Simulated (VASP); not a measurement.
# LiTi8O16 (a cell with a defect) in VASP: a series of runs, part 2 of 3

VASP 6.6.1. The steps go on from the part before.

### Step 3. Single point, PBE

INCAR

```
SYSTEM = LiTi8O16
  ALGO = Normal
  EDIFF = 1E-7
  ENCUT = 520
  GGA = PE
  ISIF = 2
  ISMEAR = -1
  LASPH = .TRUE.
  LCHARG = .FALSE.
  LREAL = Auto
  LWAVE = .FALSE.
  NBANDS = 116
  NELECT = 194.0
  NELM = 80
  PREC = Accurate
  SIGMA = 0.01
```

KPOINTS

```
k-points
0
G
  1 1 1
  0 0 0
```

POSCAR

```
LiTi8O16
1.0
    0.0000000000     -7.5970067500      0.0000000000
    7.5970067500      0.0000000000      0.0000000000
   -1.8992516900      1.8992516900      4.8515712600
Ti O Li
8 16 1
Direct
    0.0004954068      0.0049423574      0.0143986747
    0.3841652688      0.1175273861      0.5068703071
   -0.0023620467      0.5060038488      0.0074493680
    0.3860864673      0.6305256554      0.5098265812
    0.4981160215      0.0057068080      0.0074807136
    0.8711748210      0.1153402201      0.5040707150
    0.4988538415      0.5031570339      0.0003289232
    0.8722072252      0.6294078434      0.5072958018
    0.4996571571      0.2244317845      0.9142879219
    0.1037545011      0.1226996461      0.4207243711
    0.2781234965      0.0030863765      0.0999467685
    0.3799410642      0.3987751838      0.5940292491
    0.4977347049      0.7263253616      0.9141324283
    0.1035947483      0.6019855607      0.4202274728
    0.2764555926      0.5159851581      0.0927370203
    0.3778687335      0.8983157612      0.5947513565
    0.9875316759      0.2259301350      0.9216602843
    0.6039814112      0.1249452321      0.4197461205
    0.7762405669      0.0047999465      0.1004146611
    0.8995188702      0.3989814149      0.5947189319
    0.9856460456      0.7268016213      0.9171525804
    0.6027214994      0.6098754561      0.4164766565
    0.7758994159      0.5180958940      0.0977762961
    0.8908379899      0.8994350607      0.5979950301
    0.1211372123      0.3817850848      0.5089920138
```

Potentials or basis: VASP PAW PBE potentials, release 64 (Ti_sv, O, Li_sv).

Run with:

```sh
$ cat potpaw_PBE.64/Ti_sv/POTCAR potpaw_PBE.64/O/POTCAR potpaw_PBE.64/Li_sv/POTCAR > POTCAR
$ mpirun -np 1 vasp_gam > vasp.out
```

OUTCAR:

```text
SYSTEM = LiTi8O16
   EDIFF = 1E-7
   ENCUT = 520
   GGA = PE
   ISIF = 2
   ISMEAR = -1
   LASPH = .TRUE.
   LREAL = Auto
   NELECT = 194.0
   NELM = 80
   PREC = Accurate

 ion  position               nearest neighbor table
   1  0.000  0.005  0.014-  17 1.91  19 1.92  10 1.98  21 1.99  11 2.00  24 2.02
   2  0.384  0.118  0.507-  16 1.89  18 1.90  11 1.98   9 1.98  10 2.02  12 2.03
   3  0.998  0.506  0.007-  21 1.90  23 1.91  15 2.00  20 2.00  14 2.00  17 2.01
   4  0.386  0.631  0.510-  22 1.88  16 1.93  13 1.96  12 1.97  14 2.02  15 2.03  25 2.76
   5  0.498  0.006  0.007-   9 1.90  11 1.91  19 2.00  18 2.00  13 2.00  16 2.01
   6  0.871  0.115  0.504-  24 1.88  18 1.93  19 1.96  10 1.98  17 2.03  20 2.03  25 2.76
   7  0.499  0.503  0.000-  13 1.91  15 1.92  12 1.98  23 1.98   9 2.01  22 2.02
   8  0.872  0.629  0.507-  22 1.93  24 1.93  20 1.96  14 1.97  23 1.99  21 1.99  25 2.67
   9  0.500  0.224  0.914-   5 1.90   2 1.98   7 2.01
  10  0.104  0.123  0.421-  25 1.85   1 1.98   6 1.98   2 2.02
  11  0.278  0.003  0.100-   5 1.91   2 1.98   1 2.00
  12  0.380  0.399  0.594-  25 1.85   4 1.97   7 1.98   2 2.03
  13  0.498  0.726  0.914-   7 1.91   4 1.96   5 2.00
  14  0.104  0.602  0.420-  25 1.89   8 1.97   3 2.00   4 2.02
  15  0.276  0.516  0.093-   7 1.92   3 2.00   4 2.03
[... 230 lines left out ...]
      3     -52.9930      2.00000
      4     -52.9875      2.00000
      5     -52.9578      2.00000
      6     -52.9487      2.00000
[... 101 lines left out ...]
    108       7.0696      0.00000
    109       7.1422      0.00000
 [bands above 109 left out]

------------------------ aborting loop because EDIFF is reached ----------------------------------------

  FORCE on cell =-STRESS in cart. coord.  units (eV):
  Direction    XX          YY          ZZ          XY          YZ          ZX
  --------------------------------------------------------------------------------------
  -------------------------------------------------------------------------------------
  Total      -11.6593134    -11.6520804      2.9095312     -0.4881762     -1.5976531      1.2700242
  in kB      -66.7138679    -66.6724808     16.6481570     -2.7933140     -9.1416721      7.2669999
  external PRESSURE =     -38.9127306 kB  Pullay stress =       0.0000000 kB

 VOLUME and BASIS-vectors are now :
 -----------------------------------------------------------------------------
  energy-cutoff  :      520.00
  volume of cell :      280.01
      direct lattice vectors                 reciprocal lattice vectors
     0.000000000 -7.597006750  0.000000000     0.000000000 -0.131630790  0.051529698
     7.597006750  0.000000000  0.000000000     0.131630790  0.000000000  0.051529698
    -1.899251690  1.899251690  4.851571260     0.000000000  0.000000000  0.206118790

 POSITION                                       TOTAL-FORCE (eV/Angst)
 -----------------------------------------------------------------------------------
      0.01020      0.02358      0.06986        -0.034023     -0.023237     -0.007966
     -0.06982     -1.95583      2.45912         0.008487      0.030714      0.005218
      3.82997     -7.56491      0.03614        -0.019079     -0.017786      0.000690
      3.82182     -1.96481      2.47346        -0.001246      0.033473     -0.000654
      0.02915     -3.76998      0.03629        -0.030411     -0.015473     -0.004235
     -0.08112     -5.66096      2.44553         0.029160     -0.006391      0.010841
[... 17 lines left out ...]
      5.69727     -5.63196      2.90122        -0.027920     -0.000272     -0.013359
      1.93372      0.04642      2.46941         0.007259     -0.001726      0.001409
 -----------------------------------------------------------------------------------
    total drift:                               -0.002145     -0.009064      0.008401

  FREE ENERGIE OF THE ION-ELECTRON SYSTEM (eV)
  ---------------------------------------------------
  free  energy   TOTEN  =      -225.5281893030 eV

  energy  without entropy=     -225.5281893030  energy(sigma->0) =     -225.52818930
```

OSZICAR:

```text
N       E                     dE             d eps       ncg     rms          rms(c)
DAV:   1     0.370347113207E+04    0.37035E+04   -0.11071E+05   232   0.205E+03
DAV:   2     0.600022559450E+03   -0.31034E+04   -0.29922E+04   248   0.632E+02
DAV:   3    -0.203627640950E+03   -0.80365E+03   -0.76668E+03   304   0.272E+02
[... 13 lines left out ...]
DAV:  17    -0.225528186419E+03   -0.31906E-05   -0.26211E-05   328   0.233E-02    0.727E-03
DAV:  18    -0.225528188508E+03   -0.20897E-05   -0.74186E-06   344   0.120E-02    0.523E-03
DAV:  19    -0.225528189152E+03   -0.64340E-06   -0.27936E-06   296   0.755E-03    0.222E-03
DAV:  20    -0.225528189333E+03   -0.18158E-06   -0.74391E-07   256   0.409E-03    0.129E-03
DAV:  21    -0.225528189303E+03    0.30399E-07   -0.11983E-07   152   0.226E-03
   1 F= -.22552819E+03 E0= -.22552819E+03  d E =-.158853E-12
```

Wall time 1.8 min (1 thread of Intel Xeon Platinum 8259CL at 2.50GHz (Skylake/Cascade Lake), shared host); peak memory 0.37 GiB.

Results:

- Free energy: -225.5282 eV
- Largest force: 0.049 eV/Å

Forces on the atoms (eV/Å):
```
Ti  -0.034 -0.023 -0.008
Ti   0.008  0.031  0.005
Ti  -0.019 -0.018  0.001
Ti  -0.001  0.033 -0.001
Ti  -0.030 -0.015 -0.004
Ti   0.029 -0.006  0.011
Ti  -0.019 -0.019  0.004
Ti   0.016 -0.003 -0.003
O    0.031 -0.013  0.024
O   -0.012  0.002  0.027
O   -0.009  0.025 -0.027
O   -0.014 -0.006 -0.027
O    0.030 -0.011  0.037
O    0.017 -0.001  0.014
O   -0.002  0.026 -0.022
O   -0.004  0.011 -0.016
O    0.035 -0.001  0.015
O    0.012 -0.016  0.016
O   -0.009  0.011 -0.029
O   -0.023  0.010 -0.020
O    0.024  0.002  0.017
O    0.001 -0.032  0.014
O   -0.006  0.015 -0.016
O   -0.028  0.000 -0.013
Li   0.007 -0.002  0.001
```

Levels at points of the mesh, in eV from the Fermi level:
| k point | band 93 | band 94 | band 95 | band 96 | band 97 | band 98 | band 99 | band 100 | band 101 | band 102 |
| --- | --- | --- | --- | --- | --- | --- | --- | --- | --- | --- |
| (0.00, 0.00, 0.00) | -0.91 | -0.84 | -0.79 | -0.62 | -0.29 | 2.16 | 2.53 | 2.79 | 2.81 | 2.92 |

Caveat: the k points lie up to 1.28 Å⁻¹ apart, too coarse for converged energies, forces and pressures; the cell carries a net charge on a neutralising background, which shifts energy and pressure; the cell is charged against a uniform background, so pressure and absolute levels hang on convention; the cutoff is under 1.25 times the usual one of these potentials, so pressure, stress and relaxed cells hold a basis-set (Pulay) error.

### Step 4. Single point, PBE

INCAR

```
PREC = Accurate ; ENCUT = 520
EDIFF = 1E-6 ; ISMEAR = -1
SIGMA = 0.01 ; LREAL = Auto
LASPH = T ; NELM = 100
ALGO = Normal ; ISIF = 2
LWAVE = F ; LCHARG = F
GGA = PE ; NELECT = 194.0
NBANDS = 116
```

KPOINTS

```
regular mesh
0
Gamma
  1 1 1
```

POSCAR

```
LiTi8O16
1.0
    0.0000000000     -7.5970067500      0.0000000000
    7.5970067500      0.0000000000      0.0000000000
   -1.8992516900      1.8992516900      4.8515712600
Ti O Li
8 16 1
Direct
   -0.0106885002     -0.0045826744     -0.0091160157
    0.3776749443      0.1200422918      0.4933801591
   -0.0088258659      0.5085081486     -0.0062604460
    0.3749340689      0.6214082477      0.4863919076
    0.5032511488     -0.0038230354     -0.0065634406
    0.8764018530      0.1227975469      0.5005075407
    0.5040988902      0.5101321874     -0.0035157682
    0.8772882969      0.6204166020      0.4932880240
    0.4750147589      0.2272421740      0.9061565345
    0.0987968978      0.1097767485      0.4079410348
    0.2716514625      0.0238181958      0.0809150230
    0.3884962444      0.3999257459      0.5788219629
    0.4833163827      0.7265415187      0.9027949432
    0.0972390211      0.6230426871      0.4008839396
    0.2715306899      0.5035502284      0.0801249697
    0.3907732872      0.8993337146      0.5839332967
    0.9955442516      0.2271693913      0.9067783949
    0.5994249333      0.1079772984      0.4029535784
    0.7723721740      0.0162129143      0.0841529431
    0.8756811589      0.4014734718      0.5863797206
    0.9972660959      0.7275881731      0.9058584868
    0.5990373382      0.6210387666      0.4002216799
    0.7713095782      0.5012008278      0.0809034803
    0.8773340941      0.8995787762      0.5865015368
    0.2544251398      0.2445308482      0.9935684218
```

Run with:

```sh
$ cat potpaw_PBE.64/Ti_sv/POTCAR potpaw_PBE.64/O/POTCAR potpaw_PBE.64/Li_sv/POTCAR > POTCAR
$ mpirun -np 1 vasp_gam > vasp.out
```

Run time: 92 s. Hardware: 1 thread of Intel Xeon Platinum 8259CL at 2.50GHz (Skylake/Cascade Lake), shared host; peak memory 0.36 GiB.

Results (log left out):

| Property | Result |
| --- | --- |
| Free energy | -225.5278 eV |
| Largest force | 0.043 eV/Å |

Forces in eV/Å, atoms in the order of the input:
```
Ti   0.011 -0.022  0.021
Ti   0.037  0.013 -0.012
Ti  -0.036 -0.016  0.006
Ti   0.000  0.019  0.002
Ti   0.005  0.020  0.016
Ti   0.024  0.005 -0.003
Ti  -0.021  0.017 -0.019
Ti   0.017  0.020 -0.006
O    0.006 -0.015  0.016
O    0.006 -0.022  0.018
O   -0.014  0.004 -0.034
O   -0.016  0.004 -0.012
O    0.019 -0.003  0.013
O    0.012 -0.027  0.026
O    0.007  0.012 -0.031
O   -0.030  0.007 -0.021
O    0.013  0.009  0.025
O    0.001 -0.017  0.019
O   -0.004  0.009 -0.014
O   -0.025  0.009 -0.021
O    0.020 -0.016  0.021
O    0.010 -0.022  0.036
O   -0.012  0.011 -0.016
O   -0.029  0.008 -0.026
Li  -0.001 -0.004 -0.001
```

Levels at points of the mesh, in eV from the Fermi level:
```tsv
k point	band 94	band 95	band 96	band 97	band 98	band 99	band 100	band 101
(0.00, 0.00, 0.00)	-0.84	-0.78	-0.61	-0.29	2.16	2.53	2.80	2.81
```

Caveat: the k points lie up to 1.28 Å⁻¹ apart, too coarse for converged energies, forces and pressures; the cell carries a net charge on a neutralising background, which shifts energy and pressure; the cell is charged against a uniform background, so pressure and absolute levels hang on convention; the cutoff is under 1.25 times the usual one of these potentials, so pressure, stress and relaxed cells hold a basis-set (Pulay) error.

[end of part 2 of 3]
